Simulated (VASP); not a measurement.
# Cu (Fm-3m) in VASP: single point with PBEsol

Aim: the single point of Cu with PBEsol.

All numbers are computed with VASP 6.6.1; they aren't measurements. Logs are shortened: lines on timing, memory, paths and dates and some standing lists are left out, and cuts for length are marked.

## Step 1: The cell of the first run

Symmetry: Fm-3m, No. 225, cubic system. Conventional cell: a = 3.582 Å, b = 3.582 Å, c = 3.582 Å, α = 90.00°, β = 90.00°, γ = 90.00°. Cu (site symmetry m-3m) has 12 Cu at 2.53 Å within 3.3 Å.

## Step 2: Single point, PBEsol

INCAR reads:

```
SYSTEM = Cu
PREC     = Accurate       ! precision mode
ENCUT    = 600            ! plane-wave cutoff, eV
EDIFF    = 1E-6           ! SCF threshold, eV
ISMEAR   = 0              ! smearing method
SIGMA    = 0.1            ! smearing width, eV
LREAL    = .False.        ! projectors in reciprocal space
LASPH    = .True.         ! aspherical terms in the spheres
NELM     = 120            ! most SCF steps
ALGO     = Normal         ! electronic algorithm
ISIF     = 2              ! what is computed and relaxed
LWAVE    = .False.        ! write WAVECAR
LCHARG   = .True.         ! write CHGCAR
GGA      = PS             ! functional
LELF     = .True.         ! ELF
LVHAR    = .True.       
NBANDS   = 12             ! bands
GGA_COMPAT= .False.
```

KPOINTS reads:

```
Automatic mesh
0
Gamma
  8 8 8
  0 0 0
```

POSCAR reads:

```
Cu
1.0
    0.0000000000      1.7909550000      1.7909550000
    1.7909550000      0.0000000000      1.7909550000
    1.7909550000      1.7909550000      0.0000000000
Cu
1
Direct
    0.0000000000      0.0000000000      0.0000000000
```

Potentials or basis: VASP PAW PBE potentials, release 64 (Cu).

Started as:

```bash
$ cat potpaw_PBE.64/Cu/POTCAR > POTCAR
$ mpirun -np 1 vasp_std > vasp.out
```

OUTCAR:

```text
SYSTEM = Cu
   PREC = Accurate
   ENCUT = 600
   EDIFF = 1E-6
   ISMEAR = 0
   LREAL = .False.
   LASPH = .True.
   NELM = 120
   ISIF = 2
   GGA = PS

 ion  position               nearest neighbor table
   1  0.000  0.000  0.000-

  LATTYP: Found a face centered cubic cell.
 ALAT       =     3.5819100000

  Lattice vectors:

 A1 = (   0.0000000000,   1.7909550000,   1.7909550000)
 A2 = (   1.7909550000,   0.0000000000,   1.7909550000)
 A3 = (   1.7909550000,   1.7909550000,   0.0000000000)

Analysis of symmetry for initial positions (statically):
=====================================================================
 Subroutine PRICEL returns:
 Original cell was already a primitive cell.

 Routine SETGRP: Setting up the symmetry group for a
 face centered cubic supercell.

 Subroutine GETGRP returns: Found 48 space group operations
 (whereof 48 operations were pure point group operations)
 out of a pool of 48 trial point group operations.

The static configuration has the point symmetry O_h .

Analysis of symmetry for dynamics (positions and initial velocities):
=====================================================================
 Subroutine PRICEL returns:
 Original cell was already a primitive cell.

 Routine SETGRP: Setting up the symmetry group for a
 face centered cubic supercell.

 Subroutine GETGRP returns: Found 48 space group operations
 (whereof 48 operations were pure point group operations)
 out of a pool of 48 trial point group operations.

The dynamic configuration has the point symmetry O_h .

 Subroutine INISYM returns: Found 48 space group operations
 (whereof 48 operations are pure point group operations),
 and found     1 'primitive' translations

----------------------------------------------------------------------------------------

                                     Primitive cell

  volume of cell :      11.4890

  direct lattice vectors                    reciprocal lattice vectors
     0.000000000  1.790955000  1.790955000    -0.279180661  0.279180661  0.279180661
     1.790955000  0.000000000  1.790955000     0.279180661 -0.279180661  0.279180661
     1.790955000  1.790955000  0.000000000     0.279180661  0.279180661 -0.279180661

  length of vectors
     2.532792851  2.532792851  2.532792851     0.483555089  0.483555089  0.483555089

  position of ions in fractional coordinates (direct lattice)
     0.000000000  0.000000000  0.000000000

  ion indices of the primitive-cell ions
   primitive index   ion index
                 1           1

----------------------------------------------------------------------------------------

 KPOINTS: Automatic mesh

Automatic generation of k-mesh.
 Grid dimensions read from file:
 generate k-points for:    8    8    8

 Generating k-lattice:

  Cartesian coordinates                     Fractional coordinates (reciprocal lattice)
    -0.034897583  0.034897583  0.034897583     0.125000000  0.000000000  0.000000000
     0.034897583 -0.034897583  0.034897583     0.000000000  0.125000000  0.000000000
     0.034897583  0.034897583 -0.034897583     0.000000000  0.000000000  0.125000000

  Length of vectors
     0.060444386  0.060444386  0.060444386

  Shift w.r.t. Gamma in fractional coordinates (k-lattice)
     0.000000000  0.000000000  0.000000000

 Subroutine IBZKPT returns following result:
 ===========================================

 Found     29 irreducible k-points:

 Following reciprocal coordinates:
            Coordinates               Weight
  0.000000  0.000000  0.000000      1.000000
  0.125000  0.000000  0.000000      8.000000
  0.250000  0.000000  0.000000      8.000000
  0.375000  0.000000  0.000000      8.000000
  0.500000  0.000000  0.000000      4.000000
  0.125000  0.125000  0.000000      6.000000
[... 16 lines left out ...]
  0.500000  0.250000  0.125000     48.000000
 -0.375000  0.250000  0.125000     24.000000
 [... further k-points ...]
   k-points           NKPTS =     29   k-points in BZ     NKDIM =     29   number of bands    NBANDS=     12
   number of dos      NEDOS =    301   number of ions     NIONS =      1
   total plane-waves  NPLWV =   8000
   dimension x,y,z NGX =    20 NGY =   20 NGZ =   20
   dimension x,y,z NGXF=    40 NGYF=   40 NGZF=   40
   ions per type =               1
   NGX,Y,Z   is equivalent  to a cutoff of  13.13, 13.13, 13.13 a.u.
   NGXF,Y,Z  is equivalent  to a cutoff of  26.25, 26.25, 26.25 a.u.
 SYSTEM =  Cu
   PREC   = accura    normal or accurate (medium, high low for compatibility)
   ISTART =      0    job   : 0-new  1-cont  2-samecut
   ICHARG =      2    charge: 1-file 2-atom 10-const
   ISPIN  =      1    spin polarized calculation?
   LNONCOLLINEAR =      F non collinear calculations
   LSORBIT =      F    spin-orbit coupling
   LASPH  =      T    aspherical Exc in radial PAW
   ENCUT  =  600.0 eV  44.10 Ry    6.64 a.u.   5.06  5.06  5.06*2*pi/ulx,y,z
   NELM   =    120;   NELMIN=  2; NELMDL= -5     # of ELM steps
   EDIFF  = 0.1E-05   stopping-criterion for ELM
   LREAL  =      F    real-space projection
   EDIFFG = 0.1E-04   stopping-criterion for IOM
   NSW    =      0    number of steps for IOM
   IBRION =     -1    ionic relax: 0-MD 1-quasi-New 2-CG
   NFREE  =      0    steps in history (QN), initial steepest desc. (CG)
   ISIF   =      2    stress and relaxation
   ISYM   =      2    0-nonsym 1-usesym 2-fastsym
   POTIM  = 0.5000    time-step for ionic-motion
   TEBEG  =    0.0;   TEEND  =   0.0 temperature during run
   PSTRESS=    0.0 pullay stress
   NELECT =      11.0000    total number of electrons
   NUPDOWN=      -1.0000    fix difference up-down
   EMIN   =  10.00;   EMAX   =-10.00  energy-range for DOS
   EFERMI =   0.00;   METHOD = LEGACY
   ISMEAR =     0;   SIGMA  =   0.10  broadening in eV -4-tet -1-fermi 0-gaus
   EFERMI_NEDOS =   21; number of points for ismear=-14 and -15
   IALGO  =     38    algorithm
   IMIX   =      4    mixing-type and parameters
     AMIX     =   0.40;   BMIX     =  1.00
     AMIX_MAG =   1.60;   BMIX_MAG =  1.00
  volume/ion in A,a.u.               =      11.49        77.53
  Fermi-wavevector in a.u.,A,eV,Ry     =   1.613533  3.049134 35.422593  2.603487
  Thomas-Fermi vector in A             =   2.708587
   LORBIT       =      0    0 simple, 1 ext, 2 COOP (PROOUT), +10 PAW based schemes
   GGA     = PS    functional components
   LHFCALC =     F    Hartree Fock is set to
   AEXX    =    0.0000 exact exchange contribution
   IVDW    =     0    specifies the selected vdW correction
   LEPSILON=     F    determine dielectric tensor
   LRPA    =     F    only Hartree local field effects (RPA)
 non-spin polarized calculation
 Gauss-broadening in eV      SIGMA  =   0.10
  energy-cutoff  :      600.00
  volume of cell :       11.49
 maximum number of plane-waves:       392
   NGX = 11   NGY = 11   NGZ = 11

 number of electron      11.0000011 magnetization

 Free energy of the ion-electron system (eV)
  ---------------------------------------------------
  ext. energy  EPLUGINS =         0.00000000
  ---------------------------------------------------
  free energy    TOTEN  =        -4.27580635 eV

  energy without entropy =       -4.27253728  energy(sigma->0) =       -4.27417181

 E-fermi :   7.6823     XC(G=0): -13.0685

 val. band max:        7.6091081751   @ k =   0.5000   0.2500   0.1250
 cond. band min:       7.8487914991   @ k =   0.5000   0.1250   0.0000
 fundamental gap:      0.2396833240
 Fermi energy:         7.6823009401

 k-point     1 :       0.0000    0.0000    0.0000
  band No.  band energies     occupation
      1      -1.8549      2.00000
      2       4.6458      2.00000
      3       4.6458      2.00000
      4       4.6458      2.00000
      5       5.5150      2.00000
      6       5.5150      2.00000
      7      30.5490      0.00000
      8      33.3797      0.00000
      9      33.3797      0.00000
     10      33.3797      0.00000
     11      35.8838      0.00000
     12      35.8838      0.00000

 k-point     2 :       0.1250    0.0000    0.0000
  band No.  band energies     occupation
      1      -1.2805      2.00000
      2       4.5296      2.00000
      3       4.7436      2.00000
      4       4.7436      2.00000
      5       5.4841      2.00000
      6       5.4841      2.00000
      7      26.8262      0.00000
      8      31.2355      0.00000
      9      32.1665      0.00000
     10      32.1665      0.00000
     11      37.7829      0.00000
     12      37.7838      0.00000

 k-point     3 :       0.2500    0.0000    0.0000
  band No.  band energies     occupation
      1       0.3069      2.00000
      2       4.3742      2.00000
      3       4.8104      2.00000
      4       4.8104      2.00000
      5       5.5991      2.00000
      6       5.5991      2.00000
      7      20.3960      0.00000
      8      30.4587      0.00000
      9      30.9439      0.00000
     10      30.9439      0.00000
     11      36.6535      0.00000
     12      36.6535      0.00000
[... 286 lines left out ...]
 k-point    23 :       0.5000    0.2500    0.1250
  band No.  band energies     occupation
      1       2.9718      2.00000
      2       4.0252      2.00000
      3       4.3572      2.00000
      4       5.2210      2.00000
      5       5.8632      2.00000
      6       7.6091      1.69938
      7      15.8851      0.00000
      8      21.4190      0.00000
      9      24.3860      0.00000
     10      31.9774      0.00000
     11      35.5654      0.00000
     12      39.4603      0.00000

 k-point    24 :      -0.3750    0.2500    0.1250
  band No.  band energies     occupation
      1       3.2958      2.00000
      2       4.0189      2.00000
      3       4.5639      2.00000
      4       5.1149      2.00000
      5       6.0482      2.00000
      6       9.8583      0.00000
      7      12.1181      0.00000
      8      22.1188      0.00000
      9      22.5894      0.00000
     10      31.6696      0.00000
     11      35.4522      0.00000
     12      42.9687      0.00000

 [... further k-points ...]
[... 5 lines left out ...]
  --------------------------------------------------------------------------------------
  -------------------------------------------------------------------------------------
  Total       -0.0582006     -0.0582006     -0.0582006      0.0000000      0.0000000     -0.0000000
  in kB       -8.1162282     -8.1162282     -8.1162282      0.0000000      0.0000000     -0.0000000
  external PRESSURE =      -8.1162282 kB  Pullay stress =       0.0000000 kB

 VOLUME and BASIS-vectors are now :
 -----------------------------------------------------------------------------
  energy-cutoff  :      600.00
  volume of cell :       11.49
      direct lattice vectors                 reciprocal lattice vectors
     0.000000000  1.790955000  1.790955000    -0.279180661  0.279180661  0.279180661
     1.790955000  0.000000000  1.790955000     0.279180661 -0.279180661  0.279180661
     1.790955000  1.790955000  0.000000000     0.279180661  0.279180661 -0.279180661

 POSITION                                       TOTAL-FORCE (eV/Angst)
 -----------------------------------------------------------------------------------
      0.00000      0.00000      0.00000         0.000000      0.000000      0.000000
 -----------------------------------------------------------------------------------
    total drift:                                0.000000     -0.000000      0.000000

  FREE ENERGIE OF THE ION-ELECTRON SYSTEM (eV)
  ---------------------------------------------------
  free  energy   TOTEN  =        -4.2758063523 eV

  energy  without entropy=       -4.2725372750  energy(sigma->0) =       -4.27417181
```

Wall time 9.9 s (1 thread of Intel Xeon (Emerald Rapids), shared host); peak memory 0.12 GiB.

Results:

```yaml
Free_energy: -4.2758 eV
Pressure: -0.8 GPa
Band_gap_on_the_k_mesh: zero (an odd number of electrons rules out a gap without spin polarisation)
```

Caveat: the k points lie up to 0.38 Å⁻¹ apart, too coarse for converged energies and pressures of a metal; the PAW data sets were made with another functional, which shifts forces and pressure a little.

The gap in the log of VASP goes by the Fermi energy; the results here count the filled bands.